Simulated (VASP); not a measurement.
Input of a VASP 6.6.1 run:

INCAR

```
  PREC = Accurate
  ENCUT = 520
  EDIFF = 1E-6
  ISMEAR = 0
  SIGMA = 0.15
  LREAL = F
  LASPH = T
  NELM = 60
  ALGO = Normal
  ISIF = 2
  LWAVE = F
  LCHARG = F
  GGA = PE
  NBANDS = 16
```

KPOINTS

```
regular mesh
0
Gamma
  16 16 16
```

POSCAR

```
InSb
1.0
    0.0000000000      3.3837734939      3.3174249940
    3.3837734939      0.0000000000      3.3174249940
    3.3837734939      3.3837734939      0.0000000000
In Sb
1 1
Direct
    0.0000000000      0.0000000000      0.0000000000
    0.7500000000      0.7500000000      0.7500000000
```

Potentials or basis: VASP PAW PBE potentials, release 64 (In_d, Sb).

Command:

```bash
$ cat potpaw_PBE.64/In_d/POTCAR potpaw_PBE.64/Sb/POTCAR > POTCAR
$ mpirun -np 1 vasp_std > vasp.out
```

What does it give for the band gap on the k mesh?

0.08 eV (least direct gap 0.09 eV).

What does it give for the pressure?

-1.3 GPa.

Stress tensor (GPa, compression positive):
```
-1.51  0.00  0.00
 0.00 -1.51  0.00
 0.00  0.00 -1.00
```

Caveat: the cell differs from its parent crystal (strain +0.0200 x Voigt [1, 1, 0, 0, 0, 0]); semilocal functionals underestimate gaps, and a narrow one can read as zero; spin-orbit coupling is left out, which moves the levels of the heavy elements. A k mesh can miss the band edges.

Run time: the PBE single point behind this (2 atoms in its input) took 4.1 min of wall time on one MPI rank of AMD EPYC 7R13 (Zen 3). The host was shared, so the time is rough.
